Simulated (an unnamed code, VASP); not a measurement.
**Sc in VASP and in the unnamed code**

INCAR

```
SYSTEM = Sc
  PREC = Accurate
  ENCUT = 500
  EDIFF = 1E-6
  ISMEAR = 0
  SIGMA = 0.2
  LREAL = .False.
  LASPH = .True.
  NELM = 120
  ALGO = Normal
  ISIF = 2
  LWAVE = .False.
  LCHARG = .False.
  GGA = CA
  NBANDS = 18
  GGA_COMPAT = .False.
```

File KPOINTS:

```
Automatic mesh
0
Gamma
  11 11 6
  0 0 0
```

Contents of POSCAR:

```
Sc
1.0
    3.2269060027      0.0000000000      0.0000000000
   -1.6134530014      2.7945825740      0.0000000000
    0.0000000000      0.0000000000      5.0094253455
Sc
2
Direct
    0.3333333333      0.6666666667      0.2500000000
    0.6666666667      0.3333333333      0.7500000000
```

Input for the unnamed code:

```yaml
crystal:
  lattice:
    - [3.2269060027, 0.0, 0.0]
    - [-1.6134530014, 2.794582574, 0.0]
    - [0.0, 0.0, 5.0094253455]
  atoms:
    - { symbol: Sc, position: [0.3333333333, 0.6666666667, 0.25] }
    - { symbol: Sc, position: [0.6666666667, 0.3333333333, 0.75] }
hamiltonian:
  xc: lda
  pseudopotentials:
    kind: paw
    paw:
      Sc: "pseudopotentials/Sc.paw"
basis:
  ecutwfc: 420
  fft_grid_basis: typed
kpoints:
  mp_grid: { grid: [11, 11, 6], shift: [0, 0, 0] }
magnetization:
  spin_polarized: false
scf:
  occupations: { method: gaussian, width: 0.2 }
  lower_state_search: "off"
output:
  stress: true
  write_density: true
  write_potential: true
  elf: true
  volumetric_format: npy
```

Alike in both runs: task single point; functional LDA; k mesh 11 × 11 × 6; occupations gaussian, width 0.2 eV; no spin polarisation.

|  | VASP | unnamed code |
| --- | --- | --- |
| version | VASP 6.6.1 | unnamed code |
| potentials or method | VASP PAW LDA potentials, release 64 (Sc_sv), cutoff 500 eV | plane waves (420 eV) with PAW, scalar-relativistic |
| valence electrons in the cell | 22 | 22 |

```csv
,VASP,unnamed code,unnamed code less VASP
pressure (GPa),0.0,-0.1,-0.08
"traceless stress, the component that is largest in VASP (GPa)",-0.14,-0.14,0.000
```

LDA's correlation is that of Perdew and Zunger in VASP and of Perdew and Wang (1992) in the unnamed code.

Run times:

|  | VASP | unnamed code |
| --- | --- | --- |
| wall time | not given | 1.4 s |
| run on | 1 core | 2 threads |
| processor | Intel Xeon 6975P-C (Granite Rapids) | Arm Neoverse V2 |
| launch command | `mpirun -np 1 vasp_std > vasp.out` | `dft run input.yaml --threads 2 --pin off --max-ram 5120MiB --backend cpu --events-out ev --progress --plain --runs-dir out` |

Each run was timed once on a shared host, so it is rough. A run may also have computed things that aren't shown. The unnamed code was a development build. These times show the scale of the cost.
